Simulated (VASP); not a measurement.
# CuAu (P4/mmm) in VASP: further runs

The runs below take CuAu through single point, with r2SCAN.

Program: VASP 6.6.1. These are calculated values, not measurements. Logs are shortened: lines on timing, memory, paths and dates and some standing lists are left out, and cuts for length are marked.

## (1) The cell of the first run

Symmetry: P4/mmm, No. 123, tetragonal system. Conventional cell: a = 2.795 Å, b = 2.795 Å, c = 3.610 Å, α = 90.00°, β = 90.00°, γ = 90.00°. Au (site symmetry 4/mmm) has 8 Cu at 2.68 Å and 6 Au at 2.79 to 3.61 Å within 3.7 Å. Cu (site symmetry 4/mmm) has 8 Au at 2.68 Å and 6 Cu at 2.79 to 3.61 Å within 3.7 Å.

## (2) Single point, r2SCAN

Input file POSCAR:

```
CuAu
1.0
    2.7949221758      0.0000000000      0.0000000000
    0.0000000000      2.7949221758      0.0000000000
    0.0000000000      0.0000000000      3.6098293919
Au Cu
1 1
Direct
    0.0000000000      0.0000000000      0.0000000000
    0.5000000000      0.5000000000      0.5000000000
```

Input file INCAR.step1:

```
SYSTEM = CuAu
PREC     = Accurate       ! precision mode
ENCUT    = 900            ! plane-wave cutoff, eV
ISMEAR   = -1             ! smearing method
SIGMA    = 0.05           ! smearing width, eV
LREAL    = .False.        ! projectors in reciprocal space
LASPH    = .True.         ! aspherical terms in the spheres
NELM     = 120            ! most SCF steps
NBANDS   = 26             ! bands
GGA      = PE             ! functional
ALGO     = Normal         ! electronic algorithm
EDIFF    = 1E-5           ! SCF threshold, eV
LWAVE    = .True.         ! write WAVECAR
LCHARG   = .False.        ! write CHGCAR
GGA_COMPAT= .False.
```

Input file INCAR.step2:

```
SYSTEM = CuAu
PREC     = Accurate       ! precision mode
ENCUT    = 900            ! plane-wave cutoff, eV
EDIFF    = 1E-6           ! SCF threshold, eV
ISMEAR   = -1             ! smearing method
SIGMA    = 0.05           ! smearing width, eV
LREAL    = .False.        ! projectors in reciprocal space
LASPH    = .True.         ! aspherical terms in the spheres
NELM     = 120            ! most SCF steps
ALGO     = Normal         ! electronic algorithm
ISIF     = 2              ! what is computed and relaxed
LWAVE    = .False.        ! write WAVECAR
LCHARG   = .True.         ! write CHGCAR
METAGGA  = R2SCAN         ! meta-GGA
LMIXTAU  = .True.       
LELF     = .True.         ! ELF
LVHAR    = .True.       
NBANDS   = 26             ! bands
ISTART   = 1            
GGA_COMPAT= .False.
```

Input file KPOINTS:

```
regular mesh
0
Gamma
  9 9 7
  0 0 0
```

Potentials or basis: VASP PAW PBE potentials, release 64 (Au_sv_GW, Cu_sv_GW).

Run with:

```
> cat potpaw_PBE.64/Au_sv_GW/POTCAR potpaw_PBE.64/Cu_sv_GW/POTCAR > POTCAR
> cp INCAR.step1 INCAR
> mpirun -np 1 vasp_std > vasp.out
> cp INCAR.step2 INCAR
> mpirun -np 1 vasp_std > vasp.out
```

OUTCAR:

```text
SYSTEM = CuAu
   PREC = Accurate
   ENCUT = 900
   EDIFF = 1E-6
   ISMEAR = -1
   LREAL = .False.
   LASPH = .True.
   NELM = 120
   ISIF = 2
   METAGGA = R2SCAN
   ISTART = 1

 ion  position               nearest neighbor table
   1  0.000  0.000  0.000-   2 2.68   2 2.68   2 2.68   2 2.68   2 2.68   2 2.68   2 2.68   2 2.68

   2  0.500  0.500  0.500-   1 2.68   1 2.68   1 2.68   1 2.68   1 2.68   1 2.68   1 2.68   1 2.68

  LATTYP: Found a simple tetragonal cell.
 ALAT       =     2.7949221758
 C/A-ratio  =     1.2915670508

  Lattice vectors:

 A1 = (   2.7949221758,   0.0000000000,   0.0000000000)
 A2 = (   0.0000000000,   2.7949221758,   0.0000000000)
 A3 = (   0.0000000000,   0.0000000000,   3.6098293919)

Analysis of symmetry for initial positions (statically):
=====================================================================
 Subroutine PRICEL returns:
 Original cell was already a primitive cell.

 Routine SETGRP: Setting up the symmetry group for a
 simple tetragonal supercell.

 Subroutine GETGRP returns: Found 16 space group operations
 (whereof 16 operations were pure point group operations)
 out of a pool of 16 trial point group operations.

The static configuration has the point symmetry D_4h.

Analysis of symmetry for dynamics (positions and initial velocities):
=====================================================================
 Subroutine PRICEL returns:
 Original cell was already a primitive cell.

 Routine SETGRP: Setting up the symmetry group for a
 simple tetragonal supercell.

 Subroutine GETGRP returns: Found 16 space group operations
 (whereof 16 operations were pure point group operations)
 out of a pool of 16 trial point group operations.

The dynamic configuration has the point symmetry D_4h.

 Subroutine INISYM returns: Found 16 space group operations
 (whereof 16 operations are pure point group operations),
 and found     1 'primitive' translations

----------------------------------------------------------------------------------------

                                     Primitive cell
[... 80 lines left out ...]
   NGXF,Y,Z  is equivalent  to a cutoff of  33.31, 33.31, 33.16 a.u.
 SYSTEM =  CuAu
   PREC   = accura    normal or accurate (medium, high low for compatibility)
   ISTART =      1    job   : 0-new  1-cont  2-samecut
   ICHARG =      0    charge: 1-file 2-atom 10-const
   ISPIN  =      1    spin polarized calculation?
   LNONCOLLINEAR =      F non collinear calculations
   LSORBIT =      F    spin-orbit coupling
   LASPH  =      T    aspherical Exc in radial PAW
   ENCUT  =  900.0 eV  66.15 Ry    8.13 a.u.   6.84  6.84  8.83*2*pi/ulx,y,z
   NELM   =    120;   NELMIN=  2; NELMDL=  0     # of ELM steps
   EDIFF  = 0.1E-05   stopping-criterion for ELM
   LREAL  =      F    real-space projection
   EDIFFG = 0.1E-04   stopping-criterion for IOM
   NSW    =      0    number of steps for IOM
   IBRION =     -1    ionic relax: 0-MD 1-quasi-New 2-CG
   NFREE  =      0    steps in history (QN), initial steepest desc. (CG)
   ISIF   =      2    stress and relaxation
   ISYM   =      2    0-nonsym 1-usesym 2-fastsym
   POTIM  = 0.5000    time-step for ionic-motion
   TEBEG  =    0.0;   TEEND  =   0.0 temperature during run
   PSTRESS=    0.0 pullay stress
   NELECT =      38.0000    total number of electrons
   NUPDOWN=      -1.0000    fix difference up-down
   EMIN   =  10.00;   EMAX   =-10.00  energy-range for DOS
   EFERMI =   0.00;   METHOD = LEGACY
   ISMEAR =    -1;   SIGMA  =   0.05  broadening in eV -4-tet -1-fermi 0-gaus
   EFERMI_NEDOS =   21; number of points for ismear=-14 and -15
   IALGO  =     38    algorithm
   IMIX   =      4    mixing-type and parameters
     AMIX     =   0.40;   BMIX     =  1.00
     AMIX_MAG =   1.60;   BMIX_MAG =  1.00
  volume/ion in A,a.u.               =      14.10        95.15
  Fermi-wavevector in a.u.,A,eV,Ry     =   1.808259  3.417114 44.488343  3.269801
  Thomas-Fermi vector in A             =   2.867373
   LORBIT       =      0    0 simple, 1 ext, 2 COOP (PROOUT), +10 PAW based schemes
   METAGGA = R2SCAN    functional components
   LHFCALC =     F    Hartree Fock is set to
   AEXX    =    0.0000 exact exchange contribution
   IVDW    =     0    specifies the selected vdW correction
   LEPSILON=     F    determine dielectric tensor
   LRPA    =     F    only Hartree local field effects (RPA)
 non-spin polarized calculation
  energy-cutoff  :      900.00
  volume of cell :       28.20
 maximum number of plane-waves:      1745
 NGX is ok and might be reduce to    28

 number of electron      37.9999990 magnetization

 Free energy of the ion-electron system (eV)
  ---------------------------------------------------
  ext. energy  EPLUGINS =         0.00000000
  ---------------------------------------------------
  free energy    TOTEN  =       -60.90251707 eV

  energy without entropy =      -60.89902036  energy(sigma->0) =      -60.90076871

 E-fermi :   8.6628     XC(G=0): -14.5113

 val. band max:        8.6485915339   @ k =   0.1111   0.1111   0.2857
 cond. band min:       8.6741895951   @ k =   0.3333   0.1111   0.4286
 fundamental gap:      0.0255980613
 Fermi energy:         8.6627532600

 k-point     1 :       0.0000    0.0000    0.0000
  band No.  band energies     occupation
      1    -107.5563      2.00000
      2     -99.8678      2.00000
      3     -63.4131      2.00000
      4     -63.4011      2.00000
      5     -63.4011      2.00000
      6     -50.5612      2.00000
[... 685 lines left out ...]
     25      24.6272      0.00000
     26      25.3724      0.00000

 [... further k-points ...]

------------------------ aborting loop because EDIFF is reached ----------------------------------------

  FORCE on cell =-STRESS in cart. coord.  units (eV):
  Direction    XX          YY          ZZ          XY          YZ          ZX
  --------------------------------------------------------------------------------------
  -------------------------------------------------------------------------------------
  Total        0.8267900      0.8267900      0.8081233      0.0000000      0.0000000      0.0000000
  in kB       46.9763940     46.9763940     45.9157952      0.0000000      0.0000000      0.0000000
  external PRESSURE =      46.6228611 kB  Pullay stress =       0.0000000 kB

 VOLUME and BASIS-vectors are now :
 -----------------------------------------------------------------------------
  energy-cutoff  :      900.00
  volume of cell :       28.20
      direct lattice vectors                 reciprocal lattice vectors
     2.794922176  0.000000000  0.000000000     0.357791716  0.000000000  0.000000000
     0.000000000  2.794922176  0.000000000     0.000000000  0.357791716  0.000000000
     0.000000000  0.000000000  3.609829392     0.000000000  0.000000000  0.277021402

 POSITION                                       TOTAL-FORCE (eV/Angst)
 -----------------------------------------------------------------------------------
      0.00000      0.00000      0.00000         0.000000      0.000000      0.000000
      1.39746      1.39746      1.80491         0.000000      0.000000      0.000000
 -----------------------------------------------------------------------------------
    total drift:                                0.000000      0.000000      0.000000

  FREE ENERGIE OF THE ION-ELECTRON SYSTEM (eV)
  ---------------------------------------------------
  free  energy   TOTEN  =       -60.9025170683 eV

  energy  without entropy=      -60.8990203588  energy(sigma->0) =      -60.90076871
```

OSZICAR.step1:

```text
N       E                     dE             d eps       ncg     rms          rms(c)
DAV:   1     0.954470808755E+03    0.95447E+03   -0.29747E+04  4192   0.554E+03
DAV:   2     0.106654908920E+03   -0.84782E+03   -0.81772E+03  4656   0.128E+03
DAV:   3    -0.159845643763E+01   -0.10825E+03   -0.10313E+03  5354   0.559E+02
DAV:   4    -0.831803337938E+01   -0.67196E+01   -0.66388E+01  5802   0.155E+02
DAV:   5    -0.859922273175E+01   -0.28119E+00   -0.28101E+00  5400   0.230E+01    0.130E+01
DAV:   6    -0.650182323873E+01    0.20974E+01   -0.73034E+00  5372   0.696E+01    0.132E+01
DAV:   7    -0.649694045944E+01    0.48828E-02   -0.53432E-01  6208   0.191E+01    0.670E+00
DAV:   8    -0.651088626867E+01   -0.13946E-01   -0.33078E-01  3648   0.371E+01    0.303E+00
DAV:   9    -0.647334831369E+01    0.37538E-01   -0.18074E-01  4148   0.253E+01    0.282E-01
DAV:  10    -0.647342639170E+01   -0.78078E-04   -0.83415E-03  6096   0.210E+00    0.122E-01
DAV:  11    -0.647346625993E+01   -0.39868E-04   -0.36290E-04  5016   0.717E-01    0.484E-02
DAV:  12    -0.647345149439E+01    0.14766E-04   -0.15661E-05  2896   0.142E-01    0.578E-03
DAV:  13    -0.647345311614E+01   -0.16218E-05   -0.22989E-05  3276   0.790E-02
   1 F= -.64734531E+01 E0= -.64716717E+01  d E =-.356277E-02
```

Wall time 7.1 min (1 thread of Intel Xeon 6975P-C (Granite Rapids), shared host); peak memory 0.27 GiB.

Results:

| Quantity | Value |
| --- | --- |
| Free energy | -60.9025 eV |
| Pressure | 4.7 GPa |
| Band gap on the k mesh | zero (bands 19 and 20 overlap by 5.81 eV) |

Caveat: the cell stands under pressure; the PAW data sets were made with another functional, which shifts forces and pressure a little; spin-orbit coupling is left out, which moves the levels of the heavy elements.

## (3) Single point, r2SCAN

This run uses another cell than the first one, of 14.27 Å³/atom.

Input file POSCAR:

```
CuAu
1.0
    2.7918847965      0.0000000000      0.0000000000
    0.0000000000      2.7918847965      0.0000000000
    0.0000000000      0.0000000000      3.6602677112
Au Cu
1 1
Direct
    0.0000000000      0.0000000000      0.0000000000
    0.5000000000      0.5000000000      0.5000000000
```

Input file INCAR.step1:

```
SYSTEM = CuAu
PREC = Accurate
ENCUT = 900
ISMEAR = -1
SIGMA = 0.05
LREAL = .FALSE.
LASPH = .TRUE.
NELM = 120
NBANDS = 26
GGA = PE
ALGO = Normal
EDIFF = 1E-5
LWAVE = .TRUE.
LCHARG = .FALSE.
GGA_COMPAT = .FALSE.
```

Input file INCAR.step2:

```
SYSTEM = CuAu
PREC = Accurate
ENCUT = 900
EDIFF = 1E-6
ISMEAR = -1
SIGMA = 0.05
LREAL = .FALSE.
LASPH = .TRUE.
NELM = 120
ALGO = Normal
ISIF = 2
LWAVE = .FALSE.
LCHARG = .FALSE.
METAGGA = R2SCAN
LMIXTAU = .TRUE.
NBANDS = 26
ISTART = 1
GGA_COMPAT = .FALSE.
```

Input file KPOINTS:

```
Automatic mesh
0
G
  9 9 7
  0 0 0
```

Potentials or basis: VASP PAW PBE potentials, release 64 (Au_sv_GW, Cu_sv_GW).

Run with:

```
> cat potpaw_PBE.64/Au_sv_GW/POTCAR potpaw_PBE.64/Cu_sv_GW/POTCAR > POTCAR
> cp INCAR.step1 INCAR
> mpirun -np 1 vasp_std > vasp.out
> cp INCAR.step2 INCAR
> mpirun -np 1 vasp_std > vasp.out
```

Wall time 6.4 min (1 thread of Intel Xeon Platinum 8259CL at 2.50GHz (Skylake/Cascade Lake), shared host); peak memory 0.28 GiB.

It converged, with:

```
Free energy            : -60.9089 eV
Pressure               : 2.7 GPa
Band gap on the k mesh : zero (bands 19 and 20 overlap by 5.76 eV)
```

Stress tensor (GPa, compression positive):
```
3.06 0.00 0.00
0.00 3.06 0.00
0.00 0.00 1.98
```

Levels at points of the mesh, in eV from the Fermi level:
```tsv
k point	band 15	band 16	band 17	band 18	band 19	band 20	band 21	band 22	band 23	band 24
(0.00, 0.00, 0.00)	-2.98	-2.28	-1.80	-1.55	-1.55	2.23	8.66	10.63	10.63	17.56
```

Caveat: the PAW data sets were made with another functional, which shifts forces and pressure a little; spin-orbit coupling is left out, which moves the levels of the heavy elements.

The gap in the log of VASP goes by the Fermi energy; the results here count the filled bands.